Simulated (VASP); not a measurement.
A run of VASP 6.6.1:

INCAR

```
SYSTEM = TePb
  PREC = Accurate
  ENCUT = 520
  EDIFF = 1E-6
  ISMEAR = -1
  SIGMA = 0.05
  LREAL = .False.
  LASPH = .True.
  NELM = 80
  ALGO = Normal
  ISIF = 2
  LWAVE = .False.
  LCHARG = .False.
  GGA = RP
  NBANDS = 17
```

File KPOINTS:

```
Automatic mesh
0
Gamma
  7 7 7
  0 0 0
```

File POSCAR:

```
TePb
1.0
    4.0533327726      0.0000000000      0.0000000000
    0.0000000000      4.0533327726      0.0000000000
    0.0000000000      0.0000000000      4.0533327726
Pb Te
1 1
Direct
    0.0000000000      0.0000000000      0.0000000000
    0.5000000000      0.5000000000      0.5000000000
```

Potentials or basis: VASP PAW PBE potentials, release 64 (Pb_d, Te).

Launch:

```sh
$ cat potpaw_PBE.64/Pb_d/POTCAR potpaw_PBE.64/Te/POTCAR > POTCAR
$ mpirun -np 1 vasp_std > vasp.out
```

Hardware: 1 thread of Intel(R) Xeon(R) 6975P-C (Granite Rapids), on a shared host.

Q: Estimate the wall time of this run.

A: Run time: 8.8 s on 1 thread of Intel(R) Xeon(R) 6975P-C (Granite Rapids), on a shared host, peak memory 0.17 GiB. Counts: scf iterations 13, k points 20.
